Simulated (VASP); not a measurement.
# Ag (Fm-3m) in VASP: relaxation of cell and atoms with LDA

Aim: the relaxation of cell and atoms of Ag with LDA.

Everything below comes from runs of VASP 6.6.1. Logs are shortened: lines on timing, memory, paths and dates and some standing lists are left out, and cuts for length are marked.

## Step 1: The cell of the first run

It takes space group Fm-3m (No. 225, cubic). The conventional cell has a = 4.009 Å, b = 4.009 Å, c = 4.009 Å, α = 90.00°, β = 90.00°, γ = 90.00°. Ag (site symmetry m-3m) has 12 Ag at 2.83 Å within 3.7 Å.

## Step 2: Relaxation of cell and atoms, LDA

Input file INCAR:

```
SYSTEM = Ag
PREC = Accurate
ENCUT = 500
EDIFF = 1E-7
ISMEAR = 0
SIGMA = 0.1
LREAL = .False.
LASPH = .True.
NELM = 120
ALGO = Normal
ISIF = 3
LWAVE = .False.
LCHARG = .False.
IBRION = 2
NSW = 100
EDIFFG = -0.002
GGA_COMPAT = .False.
NELMIN = 4
```

Input file KPOINTS:

```
regular mesh
0
Gamma
  18 18 18
  0 0 0
```

Input file POSCAR:

```
Ag
1.0
    0.0000000000      2.0043362190      2.0043362190
    2.0043362190      0.0000000000      2.0043362190
    2.0043362190      2.0043362190      0.0000000000
Ag
1
Direct
    0.0000000000      0.0000000000      0.0000000000
```

Potentials or basis: VASP PAW LDA potentials, release 64 (Ag).

On the command line:

```bash
cat potpaw_LDA.64/Ag/POTCAR > POTCAR
mpirun -np 1 vasp_std > vasp.out
```

OUTCAR:

```text
SYSTEM = Ag
   PREC = Accurate
   ENCUT = 500
   EDIFF = 1E-7
   ISMEAR = 0
   LREAL = .False.
   LASPH = .True.
   NELM = 120
   ISIF = 3
   IBRION = 2
   NSW = 100
   EDIFFG = -0.002
   NELMIN = 4

 ion  position               nearest neighbor table
   1  0.000  0.000  0.000-

  LATTYP: Found a face centered cubic cell.
 ALAT       =     4.0086724380

  Lattice vectors:

 A1 = (   0.0000000000,   2.0043362190,   2.0043362190)
 A2 = (   2.0043362190,   0.0000000000,   2.0043362190)
 A3 = (   2.0043362190,   2.0043362190,   0.0000000000)

Analysis of symmetry for initial positions (statically):
=====================================================================
 Subroutine PRICEL returns:
 Original cell was already a primitive cell.

 Routine SETGRP: Setting up the symmetry group for a
 face centered cubic supercell.

 Subroutine GETGRP returns: Found 48 space group operations
 (whereof 48 operations were pure point group operations)
 out of a pool of 48 trial point group operations.

The static configuration has the point symmetry O_h .

Analysis of symmetry for dynamics (positions and initial velocities):
=====================================================================
 Subroutine PRICEL returns:
 Original cell was already a primitive cell.

 Routine SETGRP: Setting up the symmetry group for a
 face centered cubic supercell.

 Subroutine GETGRP returns: Found 48 space group operations
 (whereof 48 operations were pure point group operations)
 out of a pool of 48 trial point group operations.

The dynamic configuration has the point symmetry O_h .

 Subroutine INISYM returns: Found 48 space group operations
 (whereof 48 operations are pure point group operations),
 and found     1 'primitive' translations

----------------------------------------------------------------------------------------

                                     Primitive cell

  volume of cell :      16.1043

  direct lattice vectors                    reciprocal lattice vectors
     0.000000000  2.004336219  2.004336219    -0.249459145  0.249459145  0.249459145
     2.004336219  0.000000000  2.004336219     0.249459145 -0.249459145  0.249459145
     2.004336219  2.004336219  0.000000000     0.249459145  0.249459145 -0.249459145

  length of vectors
     2.834559464  2.834559464  2.834559464     0.432075914  0.432075914  0.432075914

  position of ions in fractional coordinates (direct lattice)
     0.000000000  0.000000000  0.000000000

  ion indices of the primitive-cell ions
   primitive index   ion index
                 1           1
[... 91 lines left out ...]
     AMIX     =   0.40;   BMIX     =  1.00
     AMIX_MAG =   1.60;   BMIX_MAG =  1.00
  volume/ion in A,a.u.               =      16.10       108.68
  Fermi-wavevector in a.u.,A,eV,Ry     =   1.441756  2.724524 28.281898  2.078661
  Thomas-Fermi vector in A             =   2.560353
   LORBIT       =      0    0 simple, 1 ext, 2 COOP (PROOUT), +10 PAW based schemes
   GGA     = CA    functional components
   LHFCALC =     F    Hartree Fock is set to
   AEXX    =    0.0000 exact exchange contribution
   IVDW    =     0    specifies the selected vdW correction
   LEPSILON=     F    determine dielectric tensor
   LRPA    =     F    only Hartree local field effects (RPA)
 conjugate gradient relaxation of ions
 non-spin polarized calculation
 Gauss-broadening in eV      SIGMA  =   0.10
  energy-cutoff  :      500.00
  volume of cell :       16.10
 maximum number of plane-waves:       419
 NGX is ok and might be reduce to    24

--------------------------------------- Ionic step        1  -------------------------------------------

 number of electron      11.0000002 magnetization

 Free energy of the ion-electron system (eV)
  ---------------------------------------------------
  ext. energy  EPLUGINS =         0.00000000
  ---------------------------------------------------
  free energy    TOTEN  =        -3.78474781 eV

  energy without entropy =       -3.78379323  energy(sigma->0) =       -3.78427052

------------------------ aborting loop because EDIFF is reached ----------------------------------------

  FORCE on cell =-STRESS in cart. coord.  units (eV):
  Direction    XX          YY          ZZ          XY          YZ          ZX
  --------------------------------------------------------------------------------------
  -------------------------------------------------------------------------------------
  Total       -0.0517848     -0.0517848     -0.0517848     -0.0000000      0.0000000     -0.0000000
  in kB       -5.1519452     -5.1519452     -5.1519452     -0.0000000      0.0000000     -0.0000000
  external PRESSURE =      -5.1519452 kB  Pullay stress =       0.0000000 kB
[... 57 lines left out ...]
--------------------------------------- Ionic step        3  -------------------------------------------

 number of electron      11.0000002 magnetization

 Free energy of the ion-electron system (eV)
  ---------------------------------------------------
  ext. energy  EPLUGINS =         0.00000000
  ---------------------------------------------------
  free energy    TOTEN  =        -3.78484405 eV

  energy without entropy =       -3.78388963  energy(sigma->0) =       -3.78436684

 E-fermi :   9.0081     XC(G=0): -12.9436

 val. band max:        8.9705485328   @ k =   0.5000   0.2778   0.1111
 cond. band min:       9.1649542081   @ k =   0.5000   0.1111   0.0000
 fundamental gap:      0.1944056753
 Fermi energy:         9.0081090951

 k-point     1 :       0.0000    0.0000    0.0000
  band No.  band energies     occupation
      1       0.7447      2.00000
      2       4.0287      2.00000
      3       4.0287      2.00000
      4       4.0287      2.00000
      5       5.2023      2.00000
      6       5.2023      2.00000
      7      25.1642      0.00000
      8      29.0327      0.00000
      9      29.0327      0.00000
[... 265 lines left out ...]
 k-point    24 :      -0.2222    0.0556    0.0000
  band No.  band energies     occupation
      1       2.2456      2.00000
      2       4.0021      2.00000
      3       4.3033      2.00000
      4       4.3101      2.00000
      5       5.1416      2.00000
      6       5.5459      2.00000
      7      21.0448      0.00000
      8      25.5942      0.00000
      9      28.2268      0.00000

 [... further k-points ...]

------------------------ aborting loop because EDIFF is reached ----------------------------------------

  FORCE on cell =-STRESS in cart. coord.  units (eV):
  Direction    XX          YY          ZZ          XY          YZ          ZX
  --------------------------------------------------------------------------------------
  -------------------------------------------------------------------------------------
  Total        0.0005281      0.0005281      0.0005281      0.0000000     -0.0000000     -0.0000000
  in kB        0.0527262      0.0527262      0.0527262      0.0000000     -0.0000000     -0.0000000
  external PRESSURE =       0.0527262 kB  Pullay stress =       0.0000000 kB
[... 16 lines left out ...]
  FREE ENERGIE OF THE ION-ELECTRON SYSTEM (eV)
  ---------------------------------------------------
  free  energy   TOTEN  =        -3.7848440535 eV

  energy  without entropy=       -3.7838896339  energy(sigma->0) =       -3.78436684

 reached required accuracy - stopping structural energy minimisation
```

OSZICAR:

```text
N       E                     dE             d eps       ncg     rms          rms(c)
DAV:   1     0.425334216966E+02    0.42533E+02   -0.56956E+03  3606   0.108E+03
DAV:   2    -0.371053332265E+01   -0.46244E+02   -0.44162E+02  3634   0.207E+02
[... 16 lines left out ...]
   2 F= -.37847463E+01 E0= -.37842689E+01  d E =0.154973E-05
       N       E                     dE             d eps       ncg     rms          rms(c)
DAV:   1    -0.378710768050E+01   -0.23615E-02   -0.43091E-02  3558   0.260E+00    0.302E-01
DAV:   2    -0.378491348938E+01    0.21942E-02   -0.97270E-03  3547   0.109E+00    0.989E-02
DAV:   3    -0.378485844532E+01    0.55044E-04   -0.12538E-04  3648   0.114E-01    0.646E-02
DAV:   4    -0.378484401821E+01    0.14427E-04   -0.19619E-05  3704   0.398E-02    0.289E-03
DAV:   5    -0.378484405351E+01   -0.35299E-07   -0.23407E-07  3691   0.526E-03
   3 F= -.37848441E+01 E0= -.37843668E+01  d E =-.962443E-04
```

Wall time 80 s (1 thread of Intel Xeon (Emerald Rapids), shared host); peak memory 0.15 GiB.

What came out:

| Property | Result |
| --- | --- |
| Free energy | -3.7848 eV |
| Relaxed volume | 16.05 Å³/atom |
| Relaxed cell | a = 2.831 Å, b = 2.831 Å, c = 2.831 Å, α = 60.00°, β = 60.00°, γ = 60.00° |
| Space group after relaxing (to 0.1 Å) | Fm-3m (No. 225) |
| Energy gained by relaxing | 0.1 meV/atom |
| Ionic steps | 3 |
| Pressure after relaxing | 0.0 GPa |
| Band gap on the k mesh | zero (an odd number of electrons rules out a gap without spin polarisation) |

Final structure:
```xyz
1
Lattice="0.0000 2.0019 2.0019 2.0019 0.0000 2.0019 2.0019 2.0019 0.0000" Properties=species:S:1:pos:R:3 pbc="T T T"
Ag    0.0000    0.0000    0.0000
```

LDA usually gives volumes a few per cent too small. Zero-point motion and thermal expansion aren't in these numbers.

The gap in the log of VASP goes by the Fermi energy; the results here count the filled bands.